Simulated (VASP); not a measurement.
Write the native input for VASP 6.6.1 that does the following.

| Item | Value |
| --- | --- |
| Task | single point |
| Functional | LDA |
| Potentials or basis | VASP PAW LDA potentials, release 64 (Ag) |
| Cutoff | 500 eV |
| k mesh | 18 × 18 × 18 |
| Occupations | gaussian, width 0.1 eV |
| Spin | no spin polarisation |
| Dipole correction | no |
| Further INCAR settings | ALGO = Normal; EDIFF = 1e-06; NBANDS = 12 |

The structure of Ag lies in POSCAR:

```
Ag
1.0
    0.0000000000      2.0404957984      2.0404957984
    2.0404957984      0.0000000000      2.0404957984
    2.0404957984      2.0404957984      0.0000000000
Ag
1
Direct
    0.0000000000      0.0000000000      0.0000000000
```

These files were run (other wordings do the same):

INCAR

```
PREC = Accurate ; ENCUT = 500
EDIFF = 1E-6 ; ISMEAR = 0
SIGMA = 0.1 ; LREAL = F
LASPH = T ; NELM = 120
ALGO = Normal ; ISIF = 2
LWAVE = F ; LCHARG = F
GGA = CA ; NBANDS = 12
GGA_COMPAT = F
```

KPOINTS

```
Automatic mesh
0
Gamma
  18 18 18
```

Potentials or basis: VASP PAW LDA potentials, release 64 (Ag).

Launch:

```console
$ cat potpaw_LDA.64/Ag/POTCAR > POTCAR
$ mpirun -np 1 vasp_std > vasp.out
```

Results of the run:

```
Pressure               : -6.8 GPa
Band gap on the k mesh : zero (an odd number of electrons rules out a gap without spin polarisation)
```

Caveat: the cell stands under tension.

Run time: 18 s on 1 thread of Intel Xeon 8481C, with other jobs on the host, peak memory 0.16 GiB.
